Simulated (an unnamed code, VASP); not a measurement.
## Na in VASP and in the unnamed code

The input INCAR:

```
ALGO = Normal
EDIFF = 1E-6
ENCUT = 520
ISIF = 2
ISMEAR = -1
LASPH = T
LCHARG = T
LELF = T
LREAL = F
LVHAR = T
LWAVE = F
NBANDS = 18
NELM = 60
PREC = Accurate
SIGMA = 0.1
```

The input KPOINTS:

```
k-points
0
Gamma
  7 7 10
```

Contents of POSCAR:

```
Na
1.0
    5.5729664719      0.0000000000      0.0000000000
   -2.7864832359      4.8263305391      0.0000000000
    0.0000000000      0.0000000000      3.2953842638
Na
3
Direct
    1.0000000000      1.0000000000      0.0000000000
    0.3333333333      0.6666666667      0.5000000000
    0.6666666667      0.3333333333      0.5000000000
```

Input for the unnamed code:

```yaml
crystal:
  lattice:
    - [5.5729664719, 0.0, 0.0]
    - [-2.7864832359, 4.8263305391, 0.0]
    - [0.0, 0.0, 3.2953842638]
  atoms:
    - { symbol: Na, position: [1.0, 1.0, 0.0] }
    - { symbol: Na, position: [0.3333333333, 0.6666666667, 0.5] }
    - { symbol: Na, position: [0.6666666667, 0.3333333333, 0.5] }
hamiltonian:
  xc: lda
  pseudopotentials:
    kind: paw
    paw:
      Na: "pseudopotentials/Na.paw"
basis:
  ecutwfc: 420
  fft_grid_basis: typed
kpoints:
  mp_grid: { grid: [7, 7, 10], shift: [0, 0, 0] }
magnetization:
  spin_polarized: false
scf:
  occupations: { method: fermi_dirac, width: 0.1 }
  lower_state_search: "off"
output:
  stress: true
  write_density: true
  write_potential: true
  elf: true
  volumetric_format: npy
```

Alike in both runs: task single point; functional LDA; k mesh 7 × 7 × 10; occupations fermi-dirac, width 0.1 eV; no spin polarisation.

```csv
,VASP,unnamed code
version,VASP 6.6.1,unnamed code
potentials or method,"VASP PAW LDA potentials, release 64 (Na_pv), cutoff 520 eV","plane waves (420 eV) with PAW, scalar-relativistic"
valence electrons in the cell,21,27
```

```csv
,VASP,unnamed code,unnamed code less VASP
pressure (GPa),1.5,1.5,-0.02
"traceless stress, the component that is largest in VASP (GPa)",0.13,0.12,-0.002
```

LDA's correlation is that of Perdew and Zunger in VASP and of Perdew and Wang (1992) in the unnamed code. VASP's potentials hold 21 valence electrons a cell and the unnamed code's 27, so a difference there can come from the potentials and not from the codes.
